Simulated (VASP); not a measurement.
# Co (I4_1/amd) in VASP: relaxation of cell and atoms with r2SCAN

Aim: the relaxation of cell and atoms of Co with r2SCAN.

All numbers are computed with VASP 6.6.1; they aren't measurements. Logs are shortened: lines on timing, memory, paths and dates and some standing lists are left out, and cuts for length are marked.

## 1. The cell of the first run

It takes space group I4_1/amd (No. 141, tetragonal). The conventional cell has a = 4.337 Å, b = 4.337 Å, c = 2.366 Å, α = 90.00°, β = 90.00°, γ = 90.00°. Within 3.0 Å of Co (site symmetry -4m2) lie 10 Co at 2.25 to 2.80 Å.

## 2. Relaxation of cell and atoms, r2SCAN, collinear spin, ferromagnetic start

POSCAR reads:

```
Co
1.0
   -2.1687425347      2.1687425347      1.1830890865
    2.1687425347     -2.1687425347      1.1830890865
    2.1687425347      2.1687425347     -1.1830890865
Co
2
Direct
    0.0000000000      0.0000000000      0.0000000000
    0.7500000000      0.2500000000      0.5000000000
```

INCAR.step1 reads:

```
  PREC = Accurate
  ENCUT = 600
  ISMEAR = 0
  SIGMA = 0.1
  LREAL = False
  LASPH = True
  NELM = 150
  ISPIN = 2
  MAGMOM = 2.15 2.15
  LMAXMIX = 4
  GGA = PE
  ALGO = Normal
  EDIFF = 1E-4
  LWAVE = True
  LCHARG = False
```

INCAR.step2 reads:

```
  PREC = Accurate
  ENCUT = 600
  EDIFF = 1E-6
  ISMEAR = 0
  SIGMA = 0.1
  LREAL = False
  LASPH = True
  NELM = 150
  ALGO = Normal
  ISIF = 3
  LWAVE = False
  LCHARG = False
  ISPIN = 2
  MAGMOM = 2.15 2.15
  LORBIT = 11
  LMAXMIX = 4
  METAGGA = R2SCAN
  LMIXTAU = True
  IBRION = 2
  NSW = 90
  EDIFFG = -0.04
  ISTART = 1
```

KPOINTS reads:

```
Automatic mesh
0
Gamma
  8 8 8
```

Potentials or basis: VASP PAW PBE potentials, release 64 (Co).

Command:

```sh
cat potpaw_PBE.64/Co/POTCAR > POTCAR
cp INCAR.step1 INCAR
mpirun -np 1 vasp_std > vasp.out
cp INCAR.step2 INCAR
mpirun -np 1 vasp_std > vasp.out
```

OUTCAR:

```text
PREC = Accurate
   ENCUT = 600
   EDIFF = 1E-6
   ISMEAR = 0
   LREAL = False
   LASPH = True
   NELM = 150
   ISIF = 3
   ISPIN = 2
   LORBIT = 11
   METAGGA = R2SCAN
   IBRION = 2
   NSW = 90
   EDIFFG = -0.04
   ISTART = 1

 ion  position               nearest neighbor table
   1  0.000  0.000  0.000-   2 2.25   2 2.25   2 2.25   2 2.25   2 2.80   2 2.80   2 2.80   2 2.80

   2  0.750  0.250  0.500-   1 2.25   1 2.25   1 2.25   1 2.25   1 2.80   1 2.80   1 2.80   1 2.80

  LATTYP: Found a body centered tetragonal cell.
 ALAT       =     4.3374850694
 C/A-ratio  =     0.5455184595

  Lattice vectors:

 A1 = (  -2.1687425347,   2.1687425347,   1.1830890865)
 A2 = (   2.1687425347,  -2.1687425347,   1.1830890865)
 A3 = (   2.1687425347,   2.1687425347,  -1.1830890865)

Analysis of symmetry for initial positions (statically):
=====================================================================
 Subroutine PRICEL returns:
 Original cell was already a primitive cell.

 Routine SETGRP: Setting up the symmetry group for a
 body centered tetragonal supercell.

 Subroutine GETGRP returns: Found 16 space group operations
 (whereof  8 operations were pure point group operations)
 out of a pool of 16 trial point group operations.

The static configuration has the point symmetry D_2d.
 The point group associated with its full space group is D_4h.

Analysis of symmetry for dynamics (positions and initial velocities):
=====================================================================
 Subroutine PRICEL returns:
 Original cell was already a primitive cell.

 Routine SETGRP: Setting up the symmetry group for a
 body centered tetragonal supercell.

 Subroutine GETGRP returns: Found 16 space group operations
 (whereof  8 operations were pure point group operations)
 out of a pool of 16 trial point group operations.

The dynamic configuration has the point symmetry D_2d.
 The point group associated with its full space group is D_4h.

Analysis of structural, dynamic, and magnetic symmetry:
=====================================================================
 Subroutine PRICEL returns:
 Original cell was already a primitive cell.

 Routine SETGRP: Setting up the symmetry group for a
 body centered tetragonal supercell.

 Subroutine GETGRP returns: Found 16 space group operations
 (whereof  8 operations were pure point group operations)
 out of a pool of 16 trial point group operations.

The overall configuration has the point symmetry D_2d.
 The point group associated with its full space group is D_4h.

 Subroutine INISYM returns: Found 16 space group operations
 (whereof  8 operations are pure point group operations),
 and found     1 'primitive' translations

----------------------------------------------------------------------------------------

                                     Primitive cell

  volume of cell :      22.2584

  direct lattice vectors                    reciprocal lattice vectors
    -2.168742535  2.168742535  1.183089087     0.000000000  0.230548344  0.422622443
     2.168742535 -2.168742535  1.183089087     0.230548344  0.000000000  0.422622443
     2.168742535  2.168742535 -1.183089087     0.230548344  0.230548344  0.000000000

  length of vectors
     3.287337547  3.287337547  3.287337547     0.481416938  0.481416938  0.326044595

  position of ions in fractional coordinates (direct lattice)
     0.000000000  0.000000000  0.000000000
     0.750000000  0.250000000  0.500000000

  ion indices of the primitive-cell ions
   primitive index   ion index
                 1           1
                 2           2

----------------------------------------------------------------------------------------

 KPOINTS: Automatic mesh

Automatic generation of k-mesh.
 Grid dimensions read from file:
 generate k-points for:    8    8    8

 Generating k-lattice:

  Cartesian coordinates                     Fractional coordinates (reciprocal lattice)
     0.000000000  0.028818543  0.052827805     0.125000000  0.000000000  0.000000000
     0.028818543  0.000000000  0.052827805     0.000000000  0.125000000  0.000000000
     0.028818543  0.028818543  0.000000000     0.000000000  0.000000000  0.125000000

  Length of vectors
     0.060177117  0.060177117  0.040755574

  Shift w.r.t. Gamma in fractional coordinates (k-lattice)
     0.000000000  0.000000000  0.000000000

 Subroutine IBZKPT returns following result:
 ===========================================

 Found     59 irreducible k-points:

 Following reciprocal coordinates:
            Coordinates               Weight
  0.000000  0.000000  0.000000      1.000000
  0.125000  0.000000  0.000000      8.000000
  0.250000  0.000000  0.000000      8.000000
  0.375000  0.000000  0.000000      8.000000
  0.500000  0.000000  0.000000      4.000000
  0.125000  0.125000  0.000000      8.000000
[... 16 lines left out ...]
  0.250000  0.125000  0.125000     16.000000
  0.375000  0.125000  0.125000      8.000000
 [... further k-points ...]
   k-points           NKPTS =     59   k-points in BZ     NKDIM =     59   number of bands    NBANDS=     15
   number of dos      NEDOS =    301   number of ions     NIONS =      2
   total plane-waves  NPLWV =  21952
   dimension x,y,z NGX =    28 NGY =   28 NGZ =   28
   dimension x,y,z NGXF=    56 NGYF=   56 NGZF=   56
   ions per type =               2
   NGX,Y,Z   is equivalent  to a cutoff of  14.16, 14.16, 14.16 a.u.
   NGXF,Y,Z  is equivalent  to a cutoff of  28.32, 28.32, 28.32 a.u.
 SYSTEM =  unknown system
   PREC   = accura    normal or accurate (medium, high low for compatibility)
   ISTART =      1    job   : 0-new  1-cont  2-samecut
   ICHARG =      0    charge: 1-file 2-atom 10-const
   ISPIN  =      2    spin polarized calculation?
   LNONCOLLINEAR =      F non collinear calculations
   LSORBIT =      F    spin-orbit coupling
   LASPH  =      T    aspherical Exc in radial PAW
   ENCUT  =  600.0 eV  44.10 Ry    6.64 a.u.   6.57  6.57  6.57*2*pi/ulx,y,z
   NELM   =    150;   NELMIN=  2; NELMDL=  0     # of ELM steps
   EDIFF  = 0.1E-05   stopping-criterion for ELM
   LREAL  =      F    real-space projection
   EDIFFG = -.4E-01   stopping-criterion for IOM
   NSW    =     90    number of steps for IOM
   IBRION =      2    ionic relax: 0-MD 1-quasi-New 2-CG
   NFREE  =      1    steps in history (QN), initial steepest desc. (CG)
   ISIF   =      3    stress and relaxation
   ISYM   =      2    0-nonsym 1-usesym 2-fastsym
   POTIM  = 0.5000    time-step for ionic-motion
   TEBEG  =    0.0;   TEEND  =   0.0 temperature during run
   PSTRESS=    0.0 pullay stress
   NELECT =      18.0000    total number of electrons
   NUPDOWN=      -1.0000    fix difference up-down
   EMIN   =  10.00;   EMAX   =-10.00  energy-range for DOS
   EFERMI =   0.00;   METHOD = LEGACY
   ISMEAR =     0;   SIGMA  =   0.10  broadening in eV -4-tet -1-fermi 0-gaus
   EFERMI_NEDOS =   21; number of points for ismear=-14 and -15
   IALGO  =     38    algorithm
   IMIX   =      4    mixing-type and parameters
     AMIX     =   0.40;   BMIX     =  1.00
     AMIX_MAG =   1.60;   BMIX_MAG =  1.00
  volume/ion in A,a.u.               =      11.13        75.10
  Fermi-wavevector in a.u.,A,eV,Ry     =   1.525227  2.882261 31.651475  2.326318
  Thomas-Fermi vector in A             =   2.633426
   LORBIT       =     11    0 simple, 1 ext, 2 COOP (PROOUT), +10 PAW based schemes
   METAGGA = R2SCAN    functional components
   LHFCALC =     F    Hartree Fock is set to
   AEXX    =    0.0000 exact exchange contribution
   IVDW    =     0    specifies the selected vdW correction
   LEPSILON=     F    determine dielectric tensor
   LRPA    =     F    only Hartree local field effects (RPA)
 conjugate gradient relaxation of ions
 spin polarized calculation
 Gauss-broadening in eV      SIGMA  =   0.10
  energy-cutoff  :      600.00
  volume of cell :       22.26
 maximum number of plane-waves:       757
 NGX is ok and might be reduce to    28

--------------------------------------- Ionic step        1  -------------------------------------------

 number of electron      18.0000005 magnetization       3.7244080

 Free energy of the ion-electron system (eV)
  ---------------------------------------------------
  ext. energy  EPLUGINS =         0.00000000
  ---------------------------------------------------
  free energy    TOTEN  =       -25.33017872 eV

  energy without entropy =      -25.31909737  energy(sigma->0) =      -25.32463804

 E-fermi :  10.4350     XC(G=0): -14.3984

 val. band max:       10.4268563871   @ k =  -0.3750   0.5000   0.1250
 cond. band min:      10.4442691707   @ k =   0.3750   0.3750   0.0000
 fundamental gap:      0.0174127835
 Fermi energy:        10.4349592673

 spin component 1

 k-point     1 :       0.0000    0.0000    0.0000
  band No.  band energies     occupation
      1       0.7790      1.00000
      2       3.9460      1.00000
      3       5.2285      1.00000
      4       5.6191      1.00000
      5       5.9998      1.00000
      6       7.7178      1.00000
      7       7.7179      1.00000
      8       7.7631      1.00000
      9       7.7632      1.00000
     10       8.5383      1.00000
     11       9.6958      1.00000
     12      16.6988      0.00000
     13      16.6989      0.00000
     14      22.8256      0.00000
     15      24.8155      0.00000
[... 991 lines left out ...]
  energy  without entropy=      -25.3767517962  energy(sigma->0) =      -25.38376301

--------------------------------------- Ionic step        5  -------------------------------------------

 number of electron      18.0000004 magnetization       3.9362885

 Free energy of the ion-electron system (eV)
  ---------------------------------------------------
  ext. energy  EPLUGINS =         0.00000000
  ---------------------------------------------------
  free energy    TOTEN  =       -25.39524216 eV

  energy without entropy =      -25.38126484  energy(sigma->0) =      -25.38825350

 E-fermi :   9.5579     XC(G=0): -13.9875

 val. band max:        9.5526368947   @ k =  -0.1250   0.5000   0.1250
 cond. band min:       9.5645398584   @ k =   0.2500   0.2500   0.1250
 fundamental gap:      0.0119029636
 Fermi energy:         9.5579331663

 spin component 1

 k-point     1 :       0.0000    0.0000    0.0000
  band No.  band energies     occupation
      1       0.2472      1.00000
      2       3.3540      1.00000
      3       4.5281      1.00000
      4       4.7201      1.00000
      5       5.0634      1.00000
      6       6.7848      1.00000
      7       6.7849      1.00000
      8       6.8167      1.00000
      9       6.8167      1.00000
     10       7.3572      1.00000
     11       8.5163      1.00000
     12      15.0926      0.00000
     13      15.0927      0.00000
     14      21.0502      0.00000
     15      22.4889      0.00000
[... 879 lines left out ...]
  FREE ENERGIE OF THE ION-ELECTRON SYSTEM (eV)
  ---------------------------------------------------
  free  energy   TOTEN  =       -25.3952421618 eV

  energy  without entropy=      -25.3812648417  energy(sigma->0) =      -25.38825350

 reached required accuracy - stopping structural energy minimisation

 total charge

# of ion       s       p       d       tot
------------------------------------------
    1        0.517   0.502   7.225   8.244
    2        0.517   0.502   7.225   8.244
--------------------------------------------------
tot          1.034   1.004  14.450  16.488

 magnetization (x)

# of ion       s       p       d       tot
------------------------------------------
    1        0.010  -0.025   2.022   2.007
    2        0.010  -0.025   2.022   2.007
--------------------------------------------------
tot          0.020  -0.050   4.045   4.015
```

It took 13 min on 1 thread of Intel Xeon Platinum 8259CL at 2.50GHz (Skylake/Cascade Lake), shared host; peak memory 0.21 GiB.

Results:

```yaml
Free_energy: -25.3952 eV
Relaxed_volume: 11.87 Å³/atom
Relaxed_cell: a = 3.383 Å, b = 3.383 Å, c = 3.383 Å, α = 97.00°, β = 97.00°, γ = 139.13°
Space_group_after_relaxing_to_0.1_Å: I4_1/amd (No. 141)
Energy_gained_by_relaxing: 32.5 meV/atom
Ionic_steps: 5
Pressure_after_relaxing: 0.0 GPa
Net_moment: 3.94 μB per cell
Site_moments: Co +2.01 μB
Valence_electrons_inside_the_program's_atomic_spheres: Co 8.24
```

The path:
```csv
step,energy change (eV),largest force (eV/Å),pressure (GPa),volume (Å³)
1,0.0000,0.0000,12.07,22.26
2,-0.0272,0.0000,-8.58,25.06
3,-0.0606,0.0000,-0.61,23.80
4,-0.0606,0.0000,-0.89,23.83
5,-0.0651,0.0000,-0.03,23.74
```

Final structure:
```cif
data_structure
_symmetry_space_group_name_H-M 'P 1'
_symmetry_Int_Tables_number 1
_cell_length_a 3.3830
_cell_length_b 3.3830
_cell_length_c 3.3830
_cell_angle_alpha 97.003
_cell_angle_beta 97.003
_cell_angle_gamma 139.127
_cell_volume 23.74
loop_
_atom_site_label
_atom_site_type_symbol
_atom_site_fract_x
_atom_site_fract_y
_atom_site_fract_z
_atom_site_occupancy
Co1 Co 0.00000 0.00000 0.00000 1
Co2 Co 0.75000 0.25000 0.50000 1
```

Caveat: the k points lie up to 0.38 Å⁻¹ apart in the final cell; the PAW data sets were made with another functional, which shifts forces and pressure a little.
